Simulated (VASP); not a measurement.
# Sn2TeS (P6_3mc) in VASP: relaxation of shape and atoms at fixed volume with PBE

Aim: the relaxation of shape and atoms at fixed volume of Sn2TeS with PBE.

All numbers are computed with VASP 6.6.1; they aren't measurements. Logs are shortened: lines on timing, memory, paths and dates and some standing lists are left out, and cuts for length are marked.

### Step 1. The cell of the first run

It takes space group P6_3mc (No. 186, hexagonal). The conventional cell has a = 4.330 Å, b = 4.330 Å, c = 15.957 Å, α = 90.00°, β = 90.00°, γ = 120.00°. Sn (site symmetry 3m) has 3 Te at 3.04 Å and 3 S at 3.50 Å and 1 Sn at 3.72 Å within 4.0 Å. Within 3.8 Å of Sn (site symmetry 3m) lie 3 S at 2.80 Å and 3 Te at 3.56 Å and 1 Sn at 3.72 Å. Within 4.0 Å of Te (site symmetry 3m) lie 6 Sn at 3.04 to 3.56 Å. Within 3.7 Å of S (site symmetry 3m) lie 6 Sn at 2.80 to 3.50 Å.

### Step 2. Relaxation of shape and atoms at fixed volume, PBE (32.39 Å³/atom)

Contents of INCAR:

```
SYSTEM = Sn2TeS
PREC = Accurate
ENCUT = 500
EDIFF = 1E-7
ISMEAR = 0
SIGMA = 0.01
LREAL = .FALSE.
LASPH = .TRUE.
NELM = 120
ALGO = Normal
ISIF = 4
LWAVE = .FALSE.
LCHARG = .FALSE.
GGA = PE
IBRION = 2
NSW = 50
EDIFFG = -0.01
GGA_COMPAT = .FALSE.
NELMIN = 4
KPAR = 4
```

Contents of KPOINTS:

```
regular mesh
0
G
  12 12 4
  0 0 0
```

Contents of POSCAR:

```
Sn2TeS
1.0
    4.3301981169      0.0000000000      0.0000000000
   -2.1650990585      3.7500615726      0.0000000000
    0.0000000000      0.0000000000     15.9573647042
Sn Te S
4 2 2
Direct
    0.3333333333      0.6666666667      0.6180106986
    0.6666666667      0.3333333333      0.1180106986
    0.6666666667      0.3333333333      0.3509301766
    0.3333333333      0.6666666667      0.8509301766
    0.0000000000      0.0000000000      0.0093473659
    0.0000000000      0.0000000000      0.5093473659
    0.3333333333      0.6666666667      0.2717151548
    0.6666666667      0.3333333333      0.7717151548
```

Potentials or basis: VASP PAW PBE potentials, release 64 (Sn_d, Te, S).

Command:

```console
$ cat potpaw_PBE.64/Sn_d/POTCAR potpaw_PBE.64/Te/POTCAR potpaw_PBE.64/S/POTCAR > POTCAR
$ mpirun -np 4 vasp_std > vasp.out
```

OUTCAR:

```text
SYSTEM = Sn2TeS
   PREC = Accurate
   ENCUT = 500
   EDIFF = 1E-7
   ISMEAR = 0
   LREAL = .FALSE.
   LASPH = .TRUE.
   NELM = 120
   ISIF = 4
   GGA = PE
   IBRION = 2
   NSW = 50
   EDIFFG = -0.01
   NELMIN = 4

 ion  position               nearest neighbor table
   1  0.333  0.667  0.618-   6 3.04   6 3.04   6 3.04   4 3.72
   2  0.667  0.333  0.118-   5 3.04   5 3.04   5 3.04   3 3.72
   3  0.667  0.333  0.351-   7 2.80   7 2.80   7 2.80   6 3.56   6 3.56   6 3.56   2 3.72
   4  0.333  0.667  0.851-   8 2.80   8 2.80   8 2.80   5 3.56   5 3.56   5 3.56   1 3.72
   5  0.000  0.000  0.009-   2 3.04   2 3.04   2 3.04   4 3.56   4 3.56   4 3.56
   6  0.000  0.000  0.509-   1 3.04   1 3.04   1 3.04   3 3.56   3 3.56   3 3.56
   7  0.333  0.667  0.272-   3 2.80   3 2.80   3 2.80
   8  0.667  0.333  0.772-   4 2.80   4 2.80   4 2.80

  LATTYP: Found a hexagonal cell.
 ALAT       =     4.3301981169
 C/A-ratio  =     3.6851350154

  Lattice vectors:

 A1 = (   4.3301981169,   0.0000000000,   0.0000000000)
 A2 = (  -2.1650990585,   3.7500615726,   0.0000000000)
 A3 = (   0.0000000000,   0.0000000000,  15.9573647042)

Analysis of symmetry for initial positions (statically):
=====================================================================
 Subroutine PRICEL returns:
 Original cell was already a primitive cell.

 Routine SETGRP: Setting up the symmetry group for a
 hexagonal supercell.

 Subroutine GETGRP returns: Found 12 space group operations
 (whereof  6 operations were pure point group operations)
 out of a pool of 24 trial point group operations.

The static configuration has the point symmetry C_3v.
 The point group associated with its full space group is C_6v.

Analysis of symmetry for dynamics (positions and initial velocities):
=====================================================================
 Subroutine PRICEL returns:
 Original cell was already a primitive cell.

 Routine SETGRP: Setting up the symmetry group for a
 hexagonal supercell.

 Subroutine GETGRP returns: Found 12 space group operations
 (whereof  6 operations were pure point group operations)
 out of a pool of 24 trial point group operations.

The dynamic configuration has the point symmetry C_3v.
 The point group associated with its full space group is C_6v.

 Subroutine INISYM returns: Found 12 space group operations
 (whereof  6 operations are pure point group operations),
 and found     1 'primitive' translations

----------------------------------------------------------------------------------------

                                     Primitive cell

  volume of cell :     259.1238

  direct lattice vectors                    reciprocal lattice vectors
     4.330198117  0.000000000  0.000000000     0.230936316  0.133331144  0.000000000
    -2.165099059  3.750061573  0.000000000     0.000000000  0.266662288  0.000000000
     0.000000000  0.000000000 15.957364704     0.000000000  0.000000000  0.062666989

  length of vectors
     4.330198117  4.330198117 15.957364704     0.266662288  0.266662288  0.062666989

  position of ions in fractional coordinates (direct lattice)
     0.333333333  0.666666667  0.618010699
     0.666666667  0.333333333  0.118010699
     0.666666667  0.333333333  0.350930177
     0.333333333  0.666666667  0.850930177
     0.000000000  0.000000000  0.009347366
     0.000000000  0.000000000  0.509347366
     0.333333333  0.666666667  0.271715155
     0.666666667  0.333333333  0.771715155

  ion indices of the primitive-cell ions
   primitive index   ion index
                 1           1
                 2           2
                 3           3
                 4           4
                 5           5
                 6           6
                 7           7
                 8           8

----------------------------------------------------------------------------------------

 KPOINTS: regular mesh

Automatic generation of k-mesh.
 Grid dimensions read from file:
 generate k-points for:   12   12    4

 Generating k-lattice:

  Cartesian coordinates                     Fractional coordinates (reciprocal lattice)
     0.019244693  0.011110929  0.000000000     0.083333333  0.000000000  0.000000000
     0.000000000  0.022221857  0.000000000     0.000000000  0.083333333  0.000000000
     0.000000000  0.000000000  0.015666747     0.000000000  0.000000000  0.250000000

  Length of vectors
     0.022221857  0.022221857  0.015666747

  Shift w.r.t. Gamma in fractional coordinates (k-lattice)
     0.000000000  0.000000000  0.000000000

 Subroutine IBZKPT returns following result:
 ===========================================

 Found     57 irreducible k-points:

 Following reciprocal coordinates:
            Coordinates               Weight
  0.000000  0.000000  0.000000      1.000000
  0.083333  0.000000  0.000000      6.000000
  0.166667 -0.000000  0.000000      6.000000
  0.250000 -0.000000  0.000000      6.000000
  0.333333  0.000000  0.000000      6.000000
  0.416667  0.000000  0.000000      6.000000
[... 16 lines left out ...]
  0.250000 -0.000000  0.250000     12.000000
  0.333333  0.000000  0.250000     12.000000
 [... further k-points ...]
   k-points           NKPTS =     57   k-points in BZ     NKDIM =     57   number of bands    NBANDS=     48
   number of dos      NEDOS =    301   number of ions     NIONS =      8
   total plane-waves  NPLWV = 122880
   dimension x,y,z NGX =    32 NGY =   32 NGZ =  120
   dimension x,y,z NGXF=    64 NGYF=   64 NGZF=  240
   ions per type =               4   2   2
   NGX,Y,Z   is equivalent  to a cutoff of  12.29, 12.29, 12.50 a.u.
   NGXF,Y,Z  is equivalent  to a cutoff of  24.57, 24.57, 25.00 a.u.
 SYSTEM =  Sn2TeS
   PREC   = accura    normal or accurate (medium, high low for compatibility)
   ISTART =      0    job   : 0-new  1-cont  2-samecut
   ICHARG =      2    charge: 1-file 2-atom 10-const
   ISPIN  =      1    spin polarized calculation?
   LNONCOLLINEAR =      F non collinear calculations
   LSORBIT =      F    spin-orbit coupling
   LASPH  =      T    aspherical Exc in radial PAW
   ENCUT  =  500.0 eV  36.75 Ry    6.06 a.u.   7.89  7.89 29.09*2*pi/ulx,y,z
   NELM   =    120;   NELMIN=  4; NELMDL= -5     # of ELM steps
   EDIFF  = 0.1E-06   stopping-criterion for ELM
   LREAL  =      F    real-space projection
   EDIFFG = -.1E-01   stopping-criterion for IOM
   NSW    =     50    number of steps for IOM
   IBRION =      2    ionic relax: 0-MD 1-quasi-New 2-CG
   NFREE  =      1    steps in history (QN), initial steepest desc. (CG)
   ISIF   =      4    stress and relaxation
   ISYM   =      2    0-nonsym 1-usesym 2-fastsym
   POTIM  = 0.5000    time-step for ionic-motion
   TEBEG  =    0.0;   TEEND  =   0.0 temperature during run
   PSTRESS=    0.0 pullay stress
   NELECT =      80.0000    total number of electrons
   NUPDOWN=      -1.0000    fix difference up-down
   EMIN   =  10.00;   EMAX   =-10.00  energy-range for DOS
   EFERMI =   0.00;   METHOD = LEGACY
   ISMEAR =     0;   SIGMA  =   0.01  broadening in eV -4-tet -1-fermi 0-gaus
   EFERMI_NEDOS =   21; number of points for ismear=-14 and -15
   IALGO  =     38    algorithm
   IMIX   =      4    mixing-type and parameters
     AMIX     =   0.40;   BMIX     =  1.00
     AMIX_MAG =   1.60;   BMIX_MAG =  1.00
  volume/ion in A,a.u.               =      32.39       218.58
  Fermi-wavevector in a.u.,A,eV,Ry     =   1.106460  2.090906 16.656983  1.224254
  Thomas-Fermi vector in A             =   2.242961
   LORBIT       =      0    0 simple, 1 ext, 2 COOP (PROOUT), +10 PAW based schemes
   GGA     = PE    functional components
   LHFCALC =     F    Hartree Fock is set to
   AEXX    =    0.0000 exact exchange contribution
   IVDW    =     0    specifies the selected vdW correction
   LEPSILON=     F    determine dielectric tensor
   LRPA    =     F    only Hartree local field effects (RPA)
 conjugate gradient relaxation of ions
 non-spin polarized calculation
 Gauss-broadening in eV      SIGMA  =   0.01
  energy-cutoff  :      500.00
  volume of cell :      259.12
 maximum number of plane-waves:      6618
 NGX is ok and might be reduce to    32

--------------------------------------- Ionic step        1  -------------------------------------------

 number of electron      80.0000007 magnetization

 Free energy of the ion-electron system (eV)
  ---------------------------------------------------
  ext. energy  EPLUGINS =         0.00000000
  ---------------------------------------------------
  free energy    TOTEN  =       -32.23277431 eV

  energy without entropy =      -32.23277431  energy(sigma->0) =      -32.23277431

------------------------ aborting loop because EDIFF is reached ----------------------------------------

  FORCE on cell =-STRESS in cart. coord.  units (eV):
  Direction    XX          YY          ZZ          XY          YZ          ZX
  --------------------------------------------------------------------------------------
  -------------------------------------------------------------------------------------
  Total       -2.9492482     -2.9492482     -2.6684132      0.0000000      0.0000000      0.0000000
  in kB      -18.2353694    -18.2353693    -16.4989506      0.0000000      0.0000000      0.0000000
  external PRESSURE =     -17.6565631 kB  Pullay stress =       0.0000000 kB
[... 107 lines left out ...]
  FREE ENERGIE OF THE ION-ELECTRON SYSTEM (eV)
  ---------------------------------------------------
  free  energy   TOTEN  =       -32.2420458912 eV

  energy  without entropy=      -32.2420458912  energy(sigma->0) =      -32.24204589

[... ionic steps 4 to 11 ...]

--------------------------------------- Ionic step       12  -------------------------------------------

 number of electron      80.0000037 magnetization

------------------------ aborting loop because EDIFF is reached ----------------------------------------
[... 79 lines left out ...]
--------------------------------------- Ionic step       14  -------------------------------------------

 number of electron      80.0000032 magnetization

 Free energy of the ion-electron system (eV)
  ---------------------------------------------------
  ext. energy  EPLUGINS =         0.00000000
  ---------------------------------------------------
  free energy    TOTEN  =       -32.24525227 eV

  energy without entropy =      -32.24525227  energy(sigma->0) =      -32.24525227

 E-fermi :   5.0767     XC(G=0):  -8.8844

 val. band max:        4.9929822602   @ k =   0.0833   0.0000   0.0000
 cond. band min:       5.2700254240   @ k =   0.5000  -0.0000   0.0000
 fundamental gap:      0.2770431638
 Fermi energy:         5.0766670574

 k-point     1 :       0.0000    0.0000    0.0000
  band No.  band energies     occupation
      1     -16.6015      2.00000
      2     -16.6012      2.00000
      3     -16.5995      2.00000
      4     -16.5995      2.00000
      5     -16.5994      2.00000
      6     -16.5994      2.00000
[... 1213 lines left out ...]
     47       7.6782      0.00000
     48       7.8379      0.00000

 [... further k-points ...]
[... 5 lines left out ...]
  --------------------------------------------------------------------------------------
  -------------------------------------------------------------------------------------
  Total       -1.9636231     -1.9636231     -1.9454145      0.0000000     -0.0000000     -0.0000000
  in kB      -12.1411934    -12.1411934    -12.0286088      0.0000000     -0.0000000     -0.0000000
  external PRESSURE =     -12.1036652 kB  Pullay stress =       0.0000000 kB
[... 23 lines left out ...]
  FREE ENERGIE OF THE ION-ELECTRON SYSTEM (eV)
  ---------------------------------------------------
  free  energy   TOTEN  =       -32.2452522655 eV

  energy  without entropy=      -32.2452522655  energy(sigma->0) =      -32.24525227

 reached required accuracy - stopping structural energy minimisation
```

Run time: 51 min. Hardware: 4 MPI ranks of Oxide Virtual Turin-like, shared host; peak memory 0.74 GiB.

What came out:

```yaml
Free_energy: -32.2453 eV
Energy_gained_by_relaxing: 1.6 meV/atom
Ionic_steps: 14
Pressure_after_relaxing: -1.2 GPa
Largest_force_after_relaxing: 0.008 eV/Å
Band_gap_on_the_k_mesh: 0.28 eV (least direct gap 1.03 eV)
```

Forces on the atoms (eV/Å):
```
Sn   0.000  0.000  0.008
Sn   0.000  0.000  0.008
Sn   0.000  0.000  0.001
Sn   0.000  0.000  0.001
Te   0.000  0.000 -0.008
Te   0.000  0.000 -0.008
S    0.000  0.000  0.000
S    0.000  0.000  0.000
```

The path:
```csv
step,energy change (eV),largest force (eV/Å),pressure (GPa),volume (Å³)
1,0.0000,0.1159,-1.77,259.12
2,-0.0040,0.0809,-1.66,259.12
3,-0.0093,0.0371,-1.39,259.12
4,-0.0095,0.0481,-1.33,259.12
5,-0.0111,0.0249,-1.29,259.12
6,-0.0116,0.0432,-1.24,259.12
7,-0.0116,0.0397,-1.24,259.12
8,-0.0120,0.0249,-1.24,259.12
9,-0.0123,0.0142,-1.24,259.12
10,-0.0123,0.0122,-1.24,259.12
11,-0.0124,0.0100,-1.23,259.12
12,-0.0124,0.0103,-1.22,259.12
13,-0.0124,0.0154,-1.21,259.12
14,-0.0125,0.0084,-1.21,259.12
```

Final structure:
```
Sn Te S
1.0
     4.29543    0.00000    0.00000
    -2.14771    3.71995    0.00000
     0.00000    0.00000   16.21677
Sn Te S
4 2 2
Direct
  0.33333 0.66667 0.61588
  0.66667 0.33333 0.11588
  0.66667 0.33333 0.35007
  0.33333 0.66667 0.85007
  0.00000 0.00000 0.01029
  0.00000 0.00000 0.51029
  0.33333 0.66667 0.27376
  0.66667 0.33333 0.77376
```

Caveat: semilocal functionals underestimate gaps, and a narrow one can read as zero; spin-orbit coupling is left out, which moves the levels of the heavy elements.
